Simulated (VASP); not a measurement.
# ZnF2 (P4_2/mnm) in VASP: further runs, part 2 of 2

VASP 6.6.1.

### 4 Single point, PBE

This run uses another cell than the first one, of 12.19 Å³/atom.

Input file INCAR:

```
SYSTEM = ZnF2
PREC = Accurate
ENCUT = 600
EDIFF = 1E-6
ISMEAR = 0
SIGMA = 0.05
LREAL = .False.
LASPH = .True.
NELM = 120
ALGO = Normal
ISIF = 2
LWAVE = .False.
LCHARG = .False.
GGA = PE
NBANDS = 35
GGA_COMPAT = .False.
```

Input file KPOINTS:

```
regular mesh
0
Gamma
  6 6 10
  0 0 0
```

Input file POSCAR:

```
ZnF2
1.0
    4.7999912286      0.0000000000      0.0000000000
    0.0000000000      4.7999912286      0.0000000000
    0.0000000000      0.0000000000      3.1756124510
Zn F
2 4
Direct
    0.0000000000      0.0000000000      0.0000000000
    0.5000000000      0.5000000000      0.5000000000
    0.3043824408      0.3043824408      0.0000000000
    0.1956175592      0.8043824408      0.5000000000
    0.6956175592      0.6956175592      0.0000000000
    0.8043824408      0.1956175592      0.5000000000
```

Potentials or basis: VASP PAW PBE potentials, release 64 (Zn, F).

Run with:

```console
$ cat potpaw_PBE.64/Zn/POTCAR potpaw_PBE.64/F/POTCAR > POTCAR
$ mpirun -np 1 vasp_std > vasp.out
```

OUTCAR:

```text
SYSTEM = ZnF2
   PREC = Accurate
   ENCUT = 600
   EDIFF = 1E-6
   ISMEAR = 0
   LREAL = .False.
   LASPH = .True.
   NELM = 120
   ISIF = 2
   GGA = PE

 ion  position               nearest neighbor table
   1  0.000  0.000  0.000-   3 2.07   5 2.07   4 2.07   6 2.07   4 2.07   6 2.07
   2  0.500  0.500  0.500-   4 2.07   6 2.07   5 2.07   3 2.07   3 2.07   5 2.07
   3  0.304  0.304  0.000-   1 2.07   2 2.07   2 2.07
   4  0.196  0.804  0.500-   2 2.07   1 2.07   1 2.07
   5  0.696  0.696  0.000-   1 2.07   2 2.07   2 2.07
   6  0.804  0.196  0.500-   2 2.07   1 2.07   1 2.07

  LATTYP: Found a simple tetragonal cell.
 ALAT       =     4.7999912286
 C/A-ratio  =     0.6615871363

  Lattice vectors:

 A1 = (   4.7999912286,   0.0000000000,   0.0000000000)
 A2 = (   0.0000000000,   4.7999912286,   0.0000000000)
 A3 = (   0.0000000000,   0.0000000000,   3.1756124510)

Analysis of symmetry for initial positions (statically):
=====================================================================
 Subroutine PRICEL returns:
 Original cell was already a primitive cell.

 Routine SETGRP: Setting up the symmetry group for a
 simple tetragonal supercell.

 Subroutine GETGRP returns: Found 16 space group operations
 (whereof  8 operations were pure point group operations)
 out of a pool of 16 trial point group operations.

The static configuration has the point symmetry D_2h.
 The point group associated with its full space group is D_4h.

Analysis of symmetry for dynamics (positions and initial velocities):
=====================================================================
 Subroutine PRICEL returns:
 Original cell was already a primitive cell.

 Routine SETGRP: Setting up the symmetry group for a
 simple tetragonal supercell.

 Subroutine GETGRP returns: Found 16 space group operations
 (whereof  8 operations were pure point group operations)
 out of a pool of 16 trial point group operations.
[... 126 lines left out ...]
   EFERMI_NEDOS =   21; number of points for ismear=-14 and -15
   IALGO  =     38    algorithm
   IMIX   =      4    mixing-type and parameters
     AMIX     =   0.40;   BMIX     =  1.00
     AMIX_MAG =   1.60;   BMIX_MAG =  1.00
  volume/ion in A,a.u.               =      12.19        82.29
  Fermi-wavevector in a.u.,A,eV,Ry     =   1.460965  2.760824 29.040531  2.134419
  Thomas-Fermi vector in A             =   2.577352
   LORBIT       =      0    0 simple, 1 ext, 2 COOP (PROOUT), +10 PAW based schemes
   GGA     = PE    functional components
   LHFCALC =     F    Hartree Fock is set to
   AEXX    =    0.0000 exact exchange contribution
   IVDW    =     0    specifies the selected vdW correction
   LEPSILON=     F    determine dielectric tensor
   LRPA    =     F    only Hartree local field effects (RPA)
 non-spin polarized calculation
 Gauss-broadening in eV      SIGMA  =   0.05
  energy-cutoff  :      600.00
  volume of cell :       73.17
 maximum number of plane-waves:      2480
 NGX is ok and might be reduce to    40

 number of electron      51.9999974 magnetization

 Free energy of the ion-electron system (eV)
  ---------------------------------------------------
  ext. energy  EPLUGINS =         0.00000000
  ---------------------------------------------------
  free energy    TOTEN  =       -23.25258818 eV

  energy without entropy =      -23.25258818  energy(sigma->0) =      -23.25258818

 E-fermi :  -1.5098     XC(G=0):  -9.9933

 val. band max:       -1.7152770354   @ k =   0.0000   0.0000   0.0000
 cond. band min:       1.7411620091   @ k =   0.0000   0.0000   0.0000
 fundamental gap:      3.4564390446
 Fermi energy:        -1.5097585802

 k-point     1 :       0.0000    0.0000    0.0000
  band No.  band energies     occupation
      1     -23.1146      2.00000
      2     -22.4345      2.00000
      3     -22.4345      2.00000
      4     -22.4107      2.00000
      5      -7.4262      2.00000
      6      -6.6620      2.00000
[... 901 lines left out ...]
     34      12.6686      0.00000
     35      14.4518      0.00000

 [... further k-points ...]
[... 5 lines left out ...]
  --------------------------------------------------------------------------------------
  -------------------------------------------------------------------------------------
  Total        0.1083499      0.1083499      0.2247089      0.0000000      0.0000000      0.0000000
  in kB        2.3726333      2.3726333      4.9206509      0.0000000      0.0000000      0.0000000
  external PRESSURE =       3.2219725 kB  Pullay stress =       0.0000000 kB

 VOLUME and BASIS-vectors are now :
 -----------------------------------------------------------------------------
  energy-cutoff  :      600.00
  volume of cell :       73.17
      direct lattice vectors                 reciprocal lattice vectors
     4.799991229  0.000000000  0.000000000     0.208333714  0.000000000  0.000000000
     0.000000000  4.799991229  0.000000000     0.000000000  0.208333714  0.000000000
     0.000000000  0.000000000  3.175612451     0.000000000  0.000000000  0.314899886

 POSITION                                       TOTAL-FORCE (eV/Angst)
 -----------------------------------------------------------------------------------
      0.00000      0.00000      0.00000         0.000000     -0.000000      0.000000
      2.40000      2.40000      1.58781         0.000000     -0.000000      0.000000
      1.46103      1.46103      0.00000        -0.009549     -0.009549     -0.000000
      0.93896      3.86103      1.58781         0.009549     -0.009549     -0.000000
      3.33896      3.33896      0.00000         0.009549      0.009549      0.000000
      3.86103      0.93896      1.58781        -0.009549      0.009549      0.000000
 -----------------------------------------------------------------------------------
    total drift:                                0.000000     -0.000000      0.000000

  FREE ENERGIE OF THE ION-ELECTRON SYSTEM (eV)
  ---------------------------------------------------
  free  energy   TOTEN  =       -23.2525881790 eV

  energy  without entropy=      -23.2525881790  energy(sigma->0) =      -23.25258818
```

OSZICAR:

```text
N       E                     dE             d eps       ncg     rms          rms(c)
DAV:   1     0.640078893955E+03    0.64008E+03   -0.28992E+04  4232   0.220E+03
DAV:   2     0.549991433444E+02   -0.58508E+03   -0.54811E+03  4419   0.531E+02
DAV:   3    -0.239245751188E+02   -0.78924E+02   -0.78032E+02  4580   0.193E+02
DAV:   4    -0.261023962238E+02   -0.21778E+01   -0.21709E+01  4987   0.340E+01
DAV:   5    -0.261174755847E+02   -0.15079E-01   -0.15077E-01  4728   0.295E+00    0.133E+01
DAV:   6    -0.231936539603E+02    0.29238E+01   -0.63015E+00  6236   0.435E+01    0.775E+00
DAV:   7    -0.232903164545E+02   -0.96662E-01   -0.20261E+00  4399   0.954E+00    0.483E+00
DAV:   8    -0.232954953787E+02   -0.51789E-02   -0.42980E-01  6265   0.114E+01    0.152E+00
DAV:   9    -0.232512270227E+02    0.44268E-01   -0.17484E-01  6412   0.133E+01    0.359E-01
DAV:  10    -0.232526329770E+02   -0.14060E-02   -0.26409E-02  5664   0.198E+00    0.184E-01
DAV:  11    -0.232525178388E+02    0.11514E-03   -0.28142E-03  6137   0.619E-01    0.268E-02
DAV:  12    -0.232525888754E+02   -0.71037E-04   -0.26711E-04  4864   0.173E-01    0.171E-02
DAV:  13    -0.232525881689E+02    0.70646E-06   -0.54157E-05  5971   0.789E-02    0.795E-03
DAV:  14    -0.232525879932E+02    0.17576E-06   -0.10611E-05  4672   0.477E-02    0.152E-03
DAV:  15    -0.232525881790E+02   -0.18585E-06   -0.76373E-07  2276   0.173E-02
   1 F= -.23252588E+02 E0= -.23252588E+02  d E =-.141440E-10
```

stdout:

```text
POSCAR found type information on POSCAR ZnF
 POSCAR found :  2 types and       6 ions
 scaLAPACK will be used
 LDA part: xc-table for (Slater+PW92), standard interpolation
 POSCAR, INCAR and KPOINTS ok, starting setup
 FFT: planning ... GRIDC
 FFT: planning ... GRID_SOFT
 FFT: planning ... GRID
 WAVECAR not read
 entering main loop
```

Wall time 96 s (1 thread of AMD EPYC 9R45 (Zen 5), shared host); peak memory 0.25 GiB.

Results:

```
Free energy            : -23.2526 eV
Pressure               : 0.3 GPa
Largest force          : 0.014 eV/Å
Band gap on the k mesh : 3.46 eV
```

Forces in eV/Å, atoms in the order of the input:
```
Zn   0.000  0.000  0.000
Zn   0.000  0.000  0.000
F   -0.010 -0.010  0.000
F    0.010 -0.010  0.000
F    0.010  0.010  0.000
F   -0.010  0.010  0.000
```

A k mesh can miss the band edges.

### 5 Single point, PBE (12.44 Å³/atom)

This run uses another cell than the first one, of 12.44 Å³/atom.

Input file INCAR:

```
SYSTEM = ZnF2
PREC     = Accurate       ! precision mode
ENCUT    = 600            ! plane-wave cutoff, eV
EDIFF    = 1E-6           ! SCF threshold, eV
ISMEAR   = 0              ! smearing method
SIGMA    = 0.05           ! smearing width, eV
LREAL    = .False.        ! projectors in reciprocal space
LASPH    = .True.         ! aspherical terms in the spheres
NELM     = 120            ! most SCF steps
ALGO     = Normal         ! electronic algorithm
ISIF     = 2              ! what is computed and relaxed
LWAVE    = .False.        ! write WAVECAR
LCHARG   = .False.        ! write CHGCAR
GGA      = PE             ! functional
NBANDS   = 35             ! bands
GGA_COMPAT= .False.
```

KPOINTS is that of step 4.

Input file POSCAR:

```
ZnF2
1.0
    4.8415202904      0.0000000000      0.0000000000
    0.0000000000      4.8415202904      0.0000000000
    0.0000000000      0.0000000000      3.1837946071
Zn F
2 4
Direct
    0.0000000000      0.0000000000      0.0000000000
    0.5000000000      0.5000000000      0.5000000000
    0.3055782590      0.3055782590      0.0000000000
    0.1944217410      0.8055782590      0.5000000000
    0.6944217410      0.6944217410      0.0000000000
    0.8055782590      0.1944217410      0.5000000000
```

Potentials or basis: VASP PAW PBE potentials, release 64 (Zn, F).

Run with:

```console
$ cat potpaw_PBE.64/Zn/POTCAR potpaw_PBE.64/F/POTCAR > POTCAR
$ mpirun -np 1 vasp_std > vasp.out
```

OUTCAR:

```text
SYSTEM = ZnF2
   PREC = Accurate
   ENCUT = 600
   EDIFF = 1E-6
   ISMEAR = 0
   LREAL = .False.
   LASPH = .True.
   NELM = 120
   ISIF = 2
   GGA = PE

 ion  position               nearest neighbor table
   1  0.000  0.000  0.000-   4 2.08   6 2.08   4 2.08   6 2.08   5 2.09   3 2.09
   2  0.500  0.500  0.500-   3 2.08   5 2.08   3 2.08   5 2.08   4 2.09   6 2.09
   3  0.306  0.306  0.000-   2 2.08   2 2.08   1 2.09
   4  0.194  0.806  0.500-   1 2.08   1 2.08   2 2.09
   5  0.694  0.694  0.000-   2 2.08   2 2.08   1 2.09
   6  0.806  0.194  0.500-   1 2.08   1 2.08   2 2.09

  LATTYP: Found a simple tetragonal cell.
 ALAT       =     4.8415202904
 C/A-ratio  =     0.6576022440

  Lattice vectors:

 A1 = (   4.8415202904,   0.0000000000,   0.0000000000)
 A2 = (   0.0000000000,   4.8415202904,   0.0000000000)
 A3 = (   0.0000000000,   0.0000000000,   3.1837946071)

Analysis of symmetry for initial positions (statically):
=====================================================================
 Subroutine PRICEL returns:
 Original cell was already a primitive cell.

[... 176 lines left out ...]
  free energy    TOTEN  =       -23.25056150 eV

  energy without entropy =      -23.25056150  energy(sigma->0) =      -23.25056150

 E-fermi :  -1.6789     XC(G=0):  -9.8875

 val. band max:       -1.9067843922   @ k =   0.5000   0.0000   0.5000
 cond. band min:       1.5284108778   @ k =   0.0000   0.0000   0.0000
 fundamental gap:      3.4351952700
 Fermi energy:        -1.6788542267

 k-point     1 :       0.0000    0.0000    0.0000
  band No.  band energies     occupation
      1     -23.1573      2.00000
      2     -22.5066      2.00000
      3     -22.5066      2.00000
      4     -22.4943      2.00000
      5      -7.4460      2.00000
      6      -6.7308      2.00000
[... 901 lines left out ...]
     34      12.4489      0.00000
     35      14.1670      0.00000

 [... further k-points ...]
[... 5 lines left out ...]
  --------------------------------------------------------------------------------------
  -------------------------------------------------------------------------------------
  Total       -0.6938242     -0.6938242     -0.5919615     -0.0000000      0.0000000      0.0000000
  in kB      -14.8953764    -14.8953764    -12.7085360     -0.0000000      0.0000000      0.0000000
  external PRESSURE =     -14.1664296 kB  Pullay stress =       0.0000000 kB

 VOLUME and BASIS-vectors are now :
 -----------------------------------------------------------------------------
  energy-cutoff  :      600.00
  volume of cell :       74.63
      direct lattice vectors                 reciprocal lattice vectors
     4.841520290  0.000000000  0.000000000     0.206546692  0.000000000  0.000000000
     0.000000000  4.841520290  0.000000000     0.000000000  0.206546692  0.000000000
     0.000000000  0.000000000  3.183794607     0.000000000  0.000000000  0.314090613

 POSITION                                       TOTAL-FORCE (eV/Angst)
 -----------------------------------------------------------------------------------
      0.00000      0.00000      0.00000         0.000000      0.000000     -0.000000
      2.42076      2.42076      1.59190         0.000000      0.000000     -0.000000
      1.47946      1.47946      0.00000        -0.020889     -0.020889      0.000000
      0.94130      3.90022      1.59190         0.020889     -0.020889     -0.000000
      3.36206      3.36206      0.00000         0.020889      0.020889     -0.000000
      3.90022      0.94130      1.59190        -0.020889      0.020889     -0.000000
 -----------------------------------------------------------------------------------
    total drift:                                0.000000      0.000000     -0.000000

  FREE ENERGIE OF THE ION-ELECTRON SYSTEM (eV)
  ---------------------------------------------------
  free  energy   TOTEN  =       -23.2505615010 eV

  energy  without entropy=      -23.2505615010  energy(sigma->0) =      -23.25056150
```

Run time: 91 s. Hardware: 1 thread of AMD EPYC 9R45 (Zen 5), shared host; peak memory 0.26 GiB.

Results:

- Free energy: -23.2506 eV
- Pressure: -1.4 GPa
- Largest force: 0.030 eV/Å
- Band gap on the k mesh: 3.44 eV (least direct gap 3.47 eV)

Forces on the atoms (eV/Å):
```
Zn   0.000  0.000  0.000
Zn   0.000  0.000  0.000
F   -0.021 -0.021  0.000
F    0.021 -0.021  0.000
F    0.021  0.021  0.000
F   -0.021  0.021  0.000
```

Stress tensor (GPa, compression positive):
```
-1.49  0.00  0.00
 0.00 -1.49  0.00
 0.00  0.00 -1.27
```

### 6 Single point, PBE (12.68 Å³/atom)

This run uses another cell than the first one, of 12.68 Å³/atom.

Input file INCAR:

```
PREC = Accurate
ENCUT = 600
EDIFF = 1E-6
ISMEAR = 0
SIGMA = 0.05
LREAL = False
LASPH = True
NELM = 120
ALGO = Normal
ISIF = 2
LWAVE = False
LCHARG = True
GGA = PE
LELF = True
LVHAR = True
NBANDS = 35
GGA_COMPAT = False
```

Input file KPOINTS:

```
Automatic mesh
0
Gamma
  6 6 10
```

Input file POSCAR:

```
ZnF2
1.0
    4.8868596640      0.0000000000      0.0000000000
    0.0000000000      4.8868596640      0.0000000000
    0.0000000000      0.0000000000      3.1862656950
Zn F
2 4
Direct
    0.0000000000      0.0000000000      0.0000000000
    0.5000000000      0.5000000000      0.5000000000
    0.3067122519      0.3067122519      0.0000000000
    0.1932877481      0.8067122519      0.5000000000
    0.6932877481      0.6932877481      0.0000000000
    0.8067122519      0.1932877481      0.5000000000
```

Potentials or basis: VASP PAW PBE potentials, release 64 (Zn, F).

Run with:

```console
$ cat potpaw_PBE.64/Zn/POTCAR potpaw_PBE.64/F/POTCAR > POTCAR
$ mpirun -np 1 vasp_std > vasp.out
```

Wall time 93 s (1 thread of AMD EPYC 9R45 (Zen 5), shared host); peak memory 0.26 GiB.

It converged, with:

| Property | Result |
| --- | --- |
| Free energy | -23.2333 eV |
| Pressure | -2.9 GPa |
| Largest force | 0.030 eV/Å |
| Band gap on the k mesh | 3.42 eV (least direct gap 3.49 eV) |

Forces on the atoms (eV/Å):
```
Zn   0.000  0.000  0.000
Zn   0.000  0.000  0.000
F   -0.021 -0.021  0.000
F    0.021 -0.021  0.000
F    0.021  0.021  0.000
F   -0.021  0.021  0.000
```

Stress tensor (GPa, compression positive):
```
-3.04  0.00  0.00
 0.00 -3.04  0.00
 0.00  0.00 -2.76
```

Levels at points of the mesh, in eV from the valence-band top:
| k point | band 22 | band 23 | band 24 | band 25 | band 26 | band 27 | band 28 | band 29 | band 30 | band 31 |
| --- | --- | --- | --- | --- | --- | --- | --- | --- | --- | --- |
| (0.00, 0.00, 0.00) | -1.06 | -0.72 | -0.15 | -0.15 | -0.08 | 3.42 | 8.76 | 9.65 | 9.65 | 13.23 |
| (0.50, 0.00, 0.00) | -1.14 | -0.53 | -0.53 | -0.20 | -0.20 | 5.83 | 5.83 | 10.49 | 10.49 | 12.42 |
| (0.50, 0.50, 0.00) | -1.55 | -0.91 | -0.91 | -0.16 | -0.16 | 6.59 | 6.59 | 9.10 | 9.10 | 13.91 |
| (0.00, 0.00, 0.50) | -1.26 | -1.00 | -1.00 | -0.96 | -0.96 | 7.92 | 7.92 | 11.61 | 11.61 | 13.11 |
| (0.50, 0.00, 0.50) | -1.26 | -0.99 | -0.99 | 0.00 | 0.00 | 8.31 | 8.31 | 10.20 | 10.20 | 13.62 |
| (0.50, 0.50, 0.50) | -1.04 | -0.96 | -0.96 | -0.79 | -0.79 | 7.75 | 7.75 | 11.36 | 11.36 | 12.02 |

### 7 The runs side by side

| cell | gap on the mesh (eV) | pressure (GPa) | largest force (eV/Å) |
| --- | --- | --- | --- |
| a = 4.719, b = 4.719, c = 3.154 Å, 6 atoms, atomic positions A | 3.46 | 4.9 | - |
| a = 4.760, b = 4.760, c = 3.164 Å, 6 atoms, atomic positions B | 3.46 | 2.5 | 0.01 |
| a = 4.800, b = 4.800, c = 3.176 Å, 6 atoms, atomic positions C | 3.46 | 0.3 | 0.01 |
| a = 4.842, b = 4.842, c = 3.184 Å, 6 atoms, atomic positions D | 3.44 | -1.4 | 0.03 |
| a = 4.887, b = 4.887, c = 3.186 Å, 6 atoms, atomic positions E | 3.42 | -2.9 | 0.03 |

Alike in all rows: task single point; level PBE; potentials or basis VASP PAW PBE potentials, release 64 (Zn, F); no spin polarisation; k mesh 6 × 6 × 10; cutoff (eV) 600; smearing gaussian 0.05 eV.

Caveats: the cell stands under pressure (at least some runs).

Total energies depend on the potentials used, so only differences within one code and one set of settings carry meaning.
